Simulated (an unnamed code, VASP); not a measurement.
Ga in VASP and in the unnamed code

```xyz
4
Lattice="2.2553 -3.8224 0.0000 2.2553 3.8224 0.0000 0.0000 0.0000 4.4264" Properties=species:S:1:pos:R:3 pbc="T T T"
Ga    2.2553    2.6566    0.3475
Ga    2.2553   -1.1658    1.8657
Ga    2.2553   -2.6566    4.0789
Ga    2.2553    1.1658    2.5607
```

Change from the starting cell: zz strain of -2 %.

Alike in both runs: task single point; functional PBE; k mesh 9 × 9 × 8; occupations fermi-dirac, width 0.05 eV; no spin polarisation.

```csv
,VASP,unnamed code
version,VASP 6.6.1,unnamed code
potentials or method,"VASP PAW PBE potentials, release 64 (Ga_d), cutoff 520 eV","all-electron LAPW, scalar-relativistic"
```

|  | VASP | unnamed code | unnamed code less VASP |
| --- | --- | --- | --- |
| pressure (GPa) | 3.7 | 3.6 | -0.10 |
| traceless stress, the component that is largest in VASP (GPa) | 0.81 | 0.77 | -0.037 |
| rms of the force components (eV/Å) | 0.219 | 0.219 | 0.0000 |

Atom by atom the forces differ by 0.001 eV/Å (rms over components). The unnamed code ran all-electron here, and VASP with PAW potentials.

How long it took:

|  | VASP | unnamed code |
| --- | --- | --- |
| wall time | not given | 174 s |
| run on | 1 core | 1 thread |
| processor | Intel Xeon Platinum 8259CL (Skylake/Cascade Lake) | Arm Neoverse V1 |
| launch command | `mpirun -np 1 vasp_std > vasp.out` | `dft run input.yaml --threads 1 --pin off --max-ram 6144MiB --backend cpu --events-out ev --progress --plain --runs-dir out` |

Each time is that of a single run on a host shared with other jobs, which can slow it. A time includes anything else that the run computed. The unnamed code was a development build. These times show the scale of the cost.
